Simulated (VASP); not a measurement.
# Mg (P6_3/mmc) in VASP: relaxation of volume and atoms at fixed shape with r2SCAN

Aim: the relaxation of volume and atoms at fixed shape of Mg with r2SCAN.

All numbers are computed with VASP 6.6.1; they aren't measurements. Logs are shortened: lines on timing, memory, paths and dates and some standing lists are left out, and cuts for length are marked.

### 1 The cell of the first run

It takes space group P6_3/mmc (No. 194, hexagonal). The conventional cell has a = 3.209 Å, b = 3.209 Å, c = 5.210 Å, α = 90.00°, β = 90.00°, γ = 120.00°. Within 4.2 Å of Mg (site symmetry -6m2) lie 12 Mg at 3.20 to 3.21 Å.

### 2 Relaxation of volume and atoms at fixed shape, r2SCAN

File POSCAR:

```
Mg
1.0
    3.2093000000      0.0000000000      0.0000000000
   -1.6046500000      2.7793400000      0.0000000000
    0.0000000000      0.0000000000      5.2103000000
Mg
2
Direct
    0.3333333333      0.6666666667      0.2500000000
    0.6666666667      0.3333333333      0.7500000000
```

File INCAR.step1:

```
PREC     = Accurate       # precision mode
ENCUT    = 660            # plane-wave cutoff, eV
ISMEAR   = -1             # smearing method
SIGMA    = 0.1            # smearing width, eV
LREAL    = F              # projectors in reciprocal space
LASPH    = T              # aspherical terms in the spheres
NELM     = 120            # most SCF steps
GGA      = PE             # functional
ALGO     = Normal         # electronic algorithm
EDIFF    = 1E-5           # SCF threshold, eV
LWAVE    = T              # write WAVECAR
LCHARG   = F              # write CHGCAR
GGA_COMPAT= F            
IBRION   = 2              # ionic algorithm
ISIF     = 3              # what is computed and relaxed
EDIFFG   = -0.005         # ionic threshold
NELMIN   = 4            
NSW      = 100            # ionic steps
```

File INCAR.step2:

```
PREC     = Accurate       # precision mode
ENCUT    = 660            # plane-wave cutoff, eV
EDIFF    = 1E-7           # SCF threshold, eV
ISMEAR   = -1             # smearing method
SIGMA    = 0.1            # smearing width, eV
LREAL    = F              # projectors in reciprocal space
LASPH    = T              # aspherical terms in the spheres
NELM     = 120            # most SCF steps
ALGO     = Normal         # electronic algorithm
ISIF     = 8              # what is computed and relaxed
LWAVE    = F              # write WAVECAR
LCHARG   = F              # write CHGCAR
METAGGA  = R2SCAN         # meta-GGA
LMIXTAU  = T            
IBRION   = 2              # ionic algorithm
NSW      = 80             # ionic steps
EDIFFG   = -0.03          # ionic threshold
ISTART   = 1            
GGA_COMPAT= F            
NELMIN   = 4
```

File KPOINTS:

```
Automatic mesh
0
Gamma
  6 6 4
```

Potentials or basis: VASP PAW PBE potentials, release 64 (Mg).

Launch:

```
> cat potpaw_PBE.64/Mg/POTCAR > POTCAR
> cp INCAR.step1 INCAR
> mpirun -np 1 vasp_std > vasp.out
> cp INCAR.step2 INCAR
> mpirun -np 1 vasp_std > vasp.out
```

OUTCAR:

```text
PREC = Accurate
   ENCUT = 660
   EDIFF = 1E-7
   ISMEAR = -1
   LREAL = F
   LASPH = T
   NELM = 120
   ISIF = 8
   METAGGA = R2SCAN
   IBRION = 2
   NSW = 80
   EDIFFG = -0.03
   ISTART = 1
   NELMIN = 4

 ion  position               nearest neighbor table
   1  0.333  0.667  0.250-   2 3.20   2 3.20   2 3.20   2 3.20   2 3.20   2 3.20
   2  0.667  0.333  0.750-   1 3.20   1 3.20   1 3.20   1 3.20   1 3.20   1 3.20

  LATTYP: Found a hexagonal cell.
 ALAT       =     3.2093000000
 C/A-ratio  =     1.6235004518

  Lattice vectors:

 A1 = (   3.2093000000,   0.0000000000,   0.0000000000)
 A2 = (  -1.6046500000,   2.7793400000,   0.0000000000)
 A3 = (   0.0000000000,   0.0000000000,   5.2103000000)

Analysis of symmetry for initial positions (statically):
=====================================================================
 Subroutine PRICEL returns:
 Original cell was already a primitive cell.

 Routine SETGRP: Setting up the symmetry group for a
 hexagonal supercell.

 Subroutine GETGRP returns: Found 24 space group operations
 (whereof 12 operations were pure point group operations)
 out of a pool of 24 trial point group operations.

The static configuration has the point symmetry D_3d.
 The point group associated with its full space group is D_6h.

Analysis of symmetry for dynamics (positions and initial velocities):
=====================================================================
 Subroutine PRICEL returns:
 Original cell was already a primitive cell.

 Routine SETGRP: Setting up the symmetry group for a
 hexagonal supercell.

 Subroutine GETGRP returns: Found 24 space group operations
 (whereof 12 operations were pure point group operations)
 out of a pool of 24 trial point group operations.

The dynamic configuration has the point symmetry D_3d.
 The point group associated with its full space group is D_6h.

 Subroutine INISYM returns: Found 24 space group operations
 (whereof 12 operations are pure point group operations),
 and found     1 'primitive' translations

----------------------------------------------------------------------------------------

                                     Primitive cell

  volume of cell :      46.4745

  direct lattice vectors                    reciprocal lattice vectors
     3.209300000  0.000000000  0.000000000     0.311594429  0.179898825  0.000000000
    -1.604650000  2.779340000  0.000000000     0.000000000  0.359797650  0.000000000
     0.000000000  0.000000000  5.210300000     0.000000000  0.000000000  0.191927528

  length of vectors
     3.209300000  3.209304046  5.210300000     0.359798103  0.359797650  0.191927528

  position of ions in fractional coordinates (direct lattice)
     0.333333333  0.666666667  0.250000000
     0.666666667  0.333333333  0.750000000

  ion indices of the primitive-cell ions
   primitive index   ion index
                 1           1
                 2           2

----------------------------------------------------------------------------------------

 KPOINTS: Automatic mesh

Automatic generation of k-mesh.
 Grid dimensions read from file:
 generate k-points for:    6    6    4

 Generating k-lattice:

  Cartesian coordinates                     Fractional coordinates (reciprocal lattice)
     0.051932405  0.029983137  0.000000000     0.166666667 -0.000000000  0.000000000
     0.000000000  0.059966275  0.000000000     0.000000000  0.166666667  0.000000000
     0.000000000  0.000000000  0.047981882     0.000000000  0.000000000  0.250000000

  Length of vectors
     0.059966351  0.059966275  0.047981882

  Shift w.r.t. Gamma in fractional coordinates (k-lattice)
     0.000000000  0.000000000  0.000000000

 Subroutine IBZKPT returns following result:
 ===========================================

 Found     21 irreducible k-points:

 Following reciprocal coordinates:
            Coordinates               Weight
  0.000000  0.000000  0.000000      1.000000
  0.166667 -0.000000  0.000000      6.000000
  0.333333  0.000000  0.000000      6.000000
  0.500000 -0.000000  0.000000      3.000000
  0.166667  0.166667  0.000000      6.000000
  0.333333  0.166667  0.000000     12.000000
[... 13 lines left out ...]
  0.333333  0.166667  0.500000     12.000000
  0.333333  0.333333  0.500000      2.000000
   k-points           NKPTS =     21   k-points in BZ     NKDIM =     21   number of bands    NBANDS=      6
   number of dos      NEDOS =    301   number of ions     NIONS =      2
   total plane-waves  NPLWV =  37632
   dimension x,y,z NGX =    28 NGY =   28 NGZ =   48
   dimension x,y,z NGXF=    56 NGYF=   56 NGZF=   96
   ions per type =               2
   NGX,Y,Z   is equivalent  to a cutoff of  14.50, 14.50, 15.32 a.u.
   NGXF,Y,Z  is equivalent  to a cutoff of  29.01, 29.01, 30.63 a.u.
 SYSTEM =  unknown system
   PREC   = accura    normal or accurate (medium, high low for compatibility)
   ISTART =      1    job   : 0-new  1-cont  2-samecut
   ICHARG =      0    charge: 1-file 2-atom 10-const
   ISPIN  =      1    spin polarized calculation?
   LNONCOLLINEAR =      F non collinear calculations
   LSORBIT =      F    spin-orbit coupling
   LASPH  =      T    aspherical Exc in radial PAW
   ENCUT  =  660.0 eV  48.51 Ry    6.96 a.u.   6.72  6.72 10.91*2*pi/ulx,y,z
   NELM   =    120;   NELMIN=  4; NELMDL=  0     # of ELM steps
   EDIFF  = 0.1E-06   stopping-criterion for ELM
   LREAL  =      F    real-space projection
   EDIFFG = -.3E-01   stopping-criterion for IOM
   NSW    =     80    number of steps for IOM
   IBRION =      2    ionic relax: 0-MD 1-quasi-New 2-CG
   NFREE  =      1    steps in history (QN), initial steepest desc. (CG)
   ISIF   =      8    stress and relaxation
   ISYM   =      2    0-nonsym 1-usesym 2-fastsym
   POTIM  = 0.5000    time-step for ionic-motion
   TEBEG  =    0.0;   TEEND  =   0.0 temperature during run
   PSTRESS=    0.0 pullay stress
   NELECT =       4.0000    total number of electrons
   NUPDOWN=      -1.0000    fix difference up-down
   EMIN   =  10.00;   EMAX   =-10.00  energy-range for DOS
   EFERMI =   0.00;   METHOD = LEGACY
   ISMEAR =    -1;   SIGMA  =   0.10  broadening in eV -4-tet -1-fermi 0-gaus
   EFERMI_NEDOS =   21; number of points for ismear=-14 and -15
   IALGO  =     38    algorithm
   IMIX   =      4    mixing-type and parameters
     AMIX     =   0.40;   BMIX     =  1.00
     AMIX_MAG =   1.60;   BMIX_MAG =  1.00
  volume/ion in A,a.u.               =      23.24       156.81
  Fermi-wavevector in a.u.,A,eV,Ry     =   0.722809  1.365910  7.108393  0.522452
  Thomas-Fermi vector in A             =   1.812865
   LORBIT       =      0    0 simple, 1 ext, 2 COOP (PROOUT), +10 PAW based schemes
   METAGGA = R2SCAN    functional components
   LHFCALC =     F    Hartree Fock is set to
   AEXX    =    0.0000 exact exchange contribution
   IVDW    =     0    specifies the selected vdW correction
   LEPSILON=     F    determine dielectric tensor
   LRPA    =     F    only Hartree local field effects (RPA)
 conjugate gradient relaxation of ions
 non-spin polarized calculation
  energy-cutoff  :      660.00
  volume of cell :       46.47
 maximum number of plane-waves:      1822
 NGX is ok and might be reduce to    28

--------------------------------------- Ionic step        1  -------------------------------------------

 number of electron       4.0000000 magnetization

 Free energy of the ion-electron system (eV)
  ---------------------------------------------------
  ext. energy  EPLUGINS =         0.00000000
  ---------------------------------------------------
  free energy    TOTEN  =        -8.23998567 eV

  energy without entropy =       -8.20696942  energy(sigma->0) =       -8.22347754

------------------------ aborting loop because EDIFF is reached ----------------------------------------

  FORCE on cell =-STRESS in cart. coord.  units (eV):
  Direction    XX          YY          ZZ          XY          YZ          ZX
  --------------------------------------------------------------------------------------
  -------------------------------------------------------------------------------------
  Total       -0.3639440     -0.3639453     -0.3315869      0.0000000     -0.0000000      0.0000000
  in kB      -12.5467273    -12.5467695    -11.4312363      0.0000000     -0.0000000      0.0000000
  external PRESSURE =     -12.1749110 kB  Pullay stress =       0.0000000 kB

 VOLUME and BASIS-vectors are now :
 -----------------------------------------------------------------------------
  energy-cutoff  :      660.00
  volume of cell :       46.47
      direct lattice vectors                 reciprocal lattice vectors
     3.209300000  0.000000000  0.000000000     0.311594429  0.179898825  0.000000000
    -1.604650000  2.779340000  0.000000000     0.000000000  0.359797650  0.000000000
     0.000000000  0.000000000  5.210300000     0.000000000  0.000000000  0.191927528
[... 37 lines left out ...]
 POSITION                                       TOTAL-FORCE (eV/Angst)
 -----------------------------------------------------------------------------------
     -0.00000      1.83711      1.29148        -0.000000      0.000000      0.000000
      1.59098      0.91855      3.87444         0.000000      0.000000      0.000000
 -----------------------------------------------------------------------------------
    total drift:                                0.000000     -0.000000      0.000000

  FREE ENERGIE OF THE ION-ELECTRON SYSTEM (eV)
  ---------------------------------------------------
  free  energy   TOTEN  =        -8.2455278462 eV

  energy  without entropy=       -8.2128324359  energy(sigma->0) =       -8.22918014

--------------------------------------- Ionic step        3  -------------------------------------------

 number of electron       4.0000000 magnetization

 Free energy of the ion-electron system (eV)
  ---------------------------------------------------
  ext. energy  EPLUGINS =         0.00000000
  ---------------------------------------------------
  free energy    TOTEN  =        -8.24577495 eV

  energy without entropy =       -8.21315111  energy(sigma->0) =       -8.22946303

 E-fermi :   2.6082     XC(G=0):  -9.1034

 val. band max:        2.5837596802   @ k =   0.3333   0.1667   0.0000
 cond. band min:       2.9116127994   @ k =   0.3333   0.3333   0.5000
 fundamental gap:      0.3278531192
 Fermi energy:         2.6082134008

 k-point     1 :       0.0000    0.0000    0.0000
  band No.  band energies     occupation
      1      -4.7275      2.00000
      2       0.8090      2.00000
      3       1.5552      1.99995
      4      14.5689      0.00000
      5      14.5689      0.00000
      6      14.7683      0.00000

 k-point     2 :       0.1667   -0.0000    0.0000
  band No.  band energies     occupation
      1      -4.1389      2.00000
      2       1.3535      1.99999
      3       2.1084      1.98658
      4       9.4192      0.00000
      5      12.2151      0.00000
      6      12.8006      0.00000
[... 191 lines left out ...]
 POSITION                                       TOTAL-FORCE (eV/Angst)
 -----------------------------------------------------------------------------------
     -0.00000      1.83338      1.28886        -0.000000     -0.000000      0.000000
      1.58775      0.91669      3.86657         0.000000      0.000000      0.000000
 -----------------------------------------------------------------------------------
    total drift:                                0.000000     -0.000000      0.000000

  FREE ENERGIE OF THE ION-ELECTRON SYSTEM (eV)
  ---------------------------------------------------
  free  energy   TOTEN  =        -8.2457749450 eV

  energy  without entropy=       -8.2131511080  energy(sigma->0) =       -8.22946303

 reached required accuracy - stopping structural energy minimisation
```

Run time: 1.7 min. Hardware: 1 thread of Intel Xeon 8481C, shared host; peak memory 0.2 GiB.

What came out:

```yaml
Free_energy: -8.2458 eV
Relaxed_volume: 22.51 Å³/atom
Relaxed_cell: a = 3.175 Å, b = 3.176 Å, c = 5.155 Å, α = 90.00°, β = 90.00°, γ = 120.00°
Space_group_after_relaxing_to_0.1_Å: P6_3/mmc (No. 194)
Energy_gained_by_relaxing: 2.9 meV/atom
Ionic_steps: 3
Pressure_after_relaxing: 0.0 GPa
Band_gap_on_the_k_mesh: zero (bands 2 and 3 overlap by 1.44 eV)
```

Step by step:
```csv
step,energy change (eV),largest force (eV/Å),pressure (GPa),volume (Å³)
1,0.0000,0.0000,-1.22,46.47
2,-0.0055,0.0000,-0.26,45.30
3,-0.0058,0.0000,-0.02,45.02
```

Final structure:
```cif
data_structure
_symmetry_space_group_name_H-M 'P 1'
_symmetry_Int_Tables_number 1
_cell_length_a 3.1755
_cell_length_b 3.1755
_cell_length_c 5.1554
_cell_angle_alpha 90.000
_cell_angle_beta 90.000
_cell_angle_gamma 120.000
_cell_volume 45.02
loop_
_atom_site_label
_atom_site_type_symbol
_atom_site_fract_x
_atom_site_fract_y
_atom_site_fract_z
_atom_site_occupancy
Mg1 Mg 0.33333 0.66667 0.25000 1
Mg2 Mg 0.66667 0.33333 0.75000 1
```

Levels at points of the mesh, in eV from the Fermi level:
```csv
k point,band 1,band 2,band 3,band 4,band 5,band 6
"(0.00, 0.00, 0.00)",-7.34,-1.80,-1.05,11.96,11.96,12.16
"(0.50, 0.00, 0.00)",-2.26,-2.08,2.99,3.26,3.78,4.21
"(0.00, 0.00, 0.50)",-5.84,-5.84,5.59,5.59,12.72,12.72
"(0.50, 0.00, 0.50)",-1.13,-1.13,-0.24,-0.24,8.74,8.74
```

Caveat: the k points lie up to 0.38 Å⁻¹ apart in the final cell, too coarse for converged energies and pressures of a metal; the PAW data sets were made with another functional, which shifts forces and pressure a little.

The gap in the log of VASP goes by the Fermi energy; the results here count the filled bands.